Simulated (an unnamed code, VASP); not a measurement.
One calculation of Be2C, two programs

The input INCAR:

```
PREC     = Accurate       # precision mode
ENCUT    = 600            # plane-wave cutoff, eV
EDIFF    = 1E-6           # SCF threshold, eV
ISMEAR   = -1             # smearing method
SIGMA    = 0.05           # smearing width, eV
LREAL    = False          # projectors in reciprocal space
LASPH    = True           # aspherical terms in the spheres
NELM     = 120            # most SCF steps
ALGO     = Normal         # electronic algorithm
ISIF     = 2              # what is computed and relaxed
LWAVE    = False          # write WAVECAR
LCHARG   = False          # write CHGCAR
GGA      = PE             # functional
NBANDS   = 11             # bands
GGA_COMPAT= False
```

Contents of KPOINTS:

```
Automatic mesh
0
Gamma
  11 11 11
```

POSCAR

```
Be2C
1.0
    0.0000000000      2.1357396564      2.1357396564
    2.1357396564      0.0000000000      2.1357396564
    2.1357396564      2.1357396564      0.0000000000
C Be
1 2
Direct
    0.0000000000      0.0000000000      0.0000000000
    0.7500000000      0.7500000000      0.7500000000
    0.2500000000      0.2500000000      0.2500000000
```

File input.yaml:

```yaml
crystal:
  lattice:
    - [0.0, 2.1357396564, 2.1357396564]
    - [2.1357396564, 0.0, 2.1357396564]
    - [2.1357396564, 2.1357396564, 0.0]
  atoms:
    - { symbol: C, position: [0.0, 0.0, 0.0] }
    - { symbol: Be, position: [0.75, 0.75, 0.75] }
    - { symbol: Be, position: [0.25, 0.25, 0.25] }
kpoints:
  mp_grid: { grid: [11, 11, 11] }
scf:
  occupations: { method: fermi_dirac, width: 0.05 }
hamiltonian:
  xc: pbe
  pseudopotentials: { kind: all_electron, lapw: { basis_error: 0.001 } }
output:
  forces: true
  stress: true
  eigenvalues: true
```

Change from the starting cell: volume scaled by 0.96.

Alike in both runs: task single point; functional PBE; k mesh 11 × 11 × 11; occupations fermi-dirac, width 0.05 eV; no spin polarisation.

```csv
,VASP,unnamed code
version,VASP 6.6.1,unnamed code
potentials or method,"VASP PAW PBE potentials, release 64 (C, Be), cutoff 600 eV","all-electron LAPW, scalar-relativistic"
```

The unnamed code gave:

- gap on the k mesh at the Fermi level (eV): 1.28
- least direct gap on the mesh (eV): 4.21
- pressure (GPa): 8.5

Task: What did VASP give for the same quantities?

Result: gap on the k mesh at the Fermi level (eV): 1.27; least direct gap on the mesh (eV): 4.20; pressure (GPa): 8.9.

The unnamed code ran all-electron here, and VASP with PAW potentials.

Run times:

- unnamed code: 2.7 s of wall time on 2 threads of an Arm Neoverse V1, started by `dft run input.yaml --threads 2 --pin off --max-ram 6144MiB --backend cpu --events-out ev --progress --plain --runs-dir out`.

Each time is that of a single run on a host shared with other jobs, which can slow it. A run may also have computed things that aren't shown. The unnamed code was a development build.
